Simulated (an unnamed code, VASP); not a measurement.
# One calculation of Sr, two programs

File POSCAR:

```
Sr
1.0
   -2.4613750000      2.4613750000      2.3522500000
    2.4613750000     -2.4613750000      2.3522500000
    2.4613750000      2.4613750000     -2.3522500000
Sr
1
Direct
    0.0000000000      0.0000000000      0.0000000000
```

Contents of INCAR.step1:

```
  PREC = Accurate
  ENCUT = 520
  ISMEAR = 0
  SIGMA = 0.15
  LREAL = F
  LASPH = T
  NELM = 80
  NBANDS = 11
  GGA = PE
  ALGO = Normal
  EDIFF = 1E-4
  LWAVE = T
  LCHARG = F
```

Contents of INCAR.step2:

```
  PREC = Accurate
  ENCUT = 520
  EDIFF = 1E-6
  ISMEAR = 0
  SIGMA = 0.15
  LREAL = F
  LASPH = T
  NELM = 80
  ALGO = Normal
  ISIF = 2
  LWAVE = F
  LCHARG = F
  METAGGA = R2SCAN
  LMIXTAU = T
  NBANDS = 11
  ISTART = 1
```

KPOINTS

```
regular mesh
0
Gamma
  14 14 14
```

Input for the unnamed code:

```yaml
crystal:
  lattice:
    - [-2.461375, 2.461375, 2.35225]
    - [2.461375, -2.461375, 2.35225]
    - [2.461375, 2.461375, -2.35225]
  atoms:
    - { symbol: Sr, position: [0.0, 0.0, 0.0] }
basis:
  ecutwfc: 500
kpoints:
  mp_grid: { grid: [14, 14, 14] }
hamiltonian:
  xc: r2scan
scf:
  occupations: { method: gaussian, width: 0.15 }
output:
  forces: true
  stress: true
  eigenvalues: true
```

Change from the starting cell: strain +0.015 along x and y, -0.030 along z, atoms carried along.

Alike in both runs: task single point; functional r2SCAN; k mesh 14 × 14 × 14; occupations gaussian, width 0.15 eV; no spin polarisation.

|  | VASP | unnamed code |
| --- | --- | --- |
| version | VASP 6.6.1 | unnamed code |
| potentials or method | VASP PAW PBE potentials, release 64 (Sr_sv) | scalar-relativistic, plane waves, PAW |
| plane-wave cutoff (eV) | 520 | 500 |
| valence electrons in the cell | 10 | 10 |

|  | VASP | unnamed code | unnamed code less VASP |
| --- | --- | --- | --- |
| gap on the k mesh at the Fermi level (eV) | none | none | - |
| pressure (GPa) | -0.2 | -0.2 | -0.01 |

VASP's potentials were made for PBE, not for r2SCAN. A gap of «none» marks a metal or a gap that the smearing closes. The functional is the same, so the differences come from potentials, cutoffs and numerics.

Cost of the runs:

|  | unnamed code | VASP |
| --- | --- | --- |
| wall time | 19 s | not given |
| run on | 1 thread | 1 core |
| processor | Arm Neoverse V1 | Intel Xeon 6975P-C (Granite Rapids) |
| launch command | `dft run input.yaml --threads 1 --pin off --max-ram 2560MiB --backend cpu --events-out ev --progress --plain --runs-dir out` | `mpirun -np 1 vasp_std > vasp.out` |

Each time is that of a single run on a host shared with other jobs, which can slow it. A run may also have computed things that aren't shown. The unnamed code was a development build. These times show the scale of the cost.
